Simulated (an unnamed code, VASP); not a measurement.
# Two plane-wave programs on Be3Cl

INCAR

```
ALGO     = Normal         # electronic algorithm
EDIFF    = 1E-7           # SCF threshold, eV
EDIFFG   = -0.08          # ionic threshold
ENCUT    = 600            # plane-wave cutoff, eV
GGA      = PE             # functional
GGA_COMPAT= False        
IBRION   = 2              # ionic algorithm
ISIF     = 3              # what is computed and relaxed
ISMEAR   = 0              # smearing method
LASPH    = True           # aspherical terms in the spheres
LCHARG   = False          # write CHGCAR
LREAL    = False          # projectors in reciprocal space
LWAVE    = False          # write WAVECAR
NELM     = 120            # most SCF steps
NELMIN   = 4            
NSW      = 36             # ionic steps
PREC     = Accurate       # precision mode
SIGMA    = 0.2            # smearing width, eV
```

File KPOINTS:

```
k-points
0
Gamma
  4 4 3
```

The input POSCAR:

```
Be3Cl
1.0
    4.1602703800      0.0000000000      0.0000000000
    0.0000000000      4.1602703800      0.0000000000
    0.0000000000      0.0000000000      6.2559373800
Be Cl
6 2
Direct
    0.7500000000      0.7500000000      0.2500000000
    0.2500000000      0.2500000000      0.2500000000
    0.7500000000      0.2500000000      0.7500000000
    0.2500000000      0.7500000000      0.7500000000
    0.0000000000      0.0000000000      0.0000000000
    0.5000000000      0.5000000000      0.5000000000
    0.0000000000      0.0000000000      0.5000000000
    0.5000000000      0.5000000000      0.0000000000
```

Input for the unnamed code:

```yaml
crystal:
  lattice:
    - [4.16027038, 0.0, 0.0]
    - [0.0, 4.16027038, 0.0]
    - [0.0, 0.0, 6.25593738]
  atoms:
    - { symbol: Be, position: [0.75, 0.75, 0.25] }
    - { symbol: Be, position: [0.25, 0.25, 0.25] }
    - { symbol: Be, position: [0.75, 0.25, 0.75] }
    - { symbol: Be, position: [0.25, 0.75, 0.75] }
    - { symbol: Be, position: [0.0, 0.0, 0.0] }
    - { symbol: Be, position: [0.5, 0.5, 0.5] }
    - { symbol: Cl, position: [0.0, 0.0, 0.5] }
    - { symbol: Cl, position: [0.5, 0.5, 0.0] }
basis:
  ecutwfc: 420
kpoints:
  mp_grid: { grid: [4, 4, 3] }
hamiltonian:
  xc: pbe
scf:
  occupations: { method: gaussian, width: 0.2 }
  lower_state_search: "off"
output:
  forces: true
  stress: true
  eigenvalues: true
relax:
  adjacent_minimum: "off"
  f_tol: 0.08
  max_steps: 16
  cell: { stress_tol: 0.8 }
```

Alike in both runs: task relaxation of cell and atoms; functional PBE; k mesh 4 × 4 × 3; occupations gaussian, width 0.2 eV; no spin polarisation.

|  | VASP | unnamed code |
| --- | --- | --- |
| version | VASP 6.6.1 | unnamed code |
| potentials or method | VASP PAW PBE potentials, release 64 (Be, Cl) | scalar-relativistic, plane waves, PAW |
| plane-wave cutoff (eV) | 600 | 420 |
| valence electrons in the cell | 26 | 26 |

The unnamed code gave:

- gap on the k mesh at the Fermi level, each at its own relaxed structure (eV): none
- relaxed volume (Å³/atom): 12.01
- relaxed length of the cell vector where the two differ most in proportion (Å): 8.737

**Question.** What did VASP give for the same quantities?

**Answer.** gap on the k mesh at the Fermi level, each at its own relaxed structure (eV): none; relaxed volume (Å³/atom): 11.97; relaxed length of the cell vector where the two differ most in proportion (Å): 8.834.

A gap of «none» marks a metal or a gap that the smearing closes.

The k mesh is coarse, so the values compare programs but aren't converged.

Cost of the runs:

|  | unnamed code | VASP |
| --- | --- | --- |
| wall time | 21 s | not given |
| run on | 1 thread | 1 core |
| processor | Arm Neoverse V2 | Intel Xeon 8481C |
| launch command | `dft run input.yaml --threads 1 --pin off --max-ram 2560MiB --backend cpu --events-out ev --progress --plain --runs-dir out` | `mpirun -np 1 vasp_std > vasp.out` |

Each run was timed once on a host shared with other jobs, which can slow it. The unnamed code's time covers its whole relaxation, of 13 steps. The unnamed code was a development build.
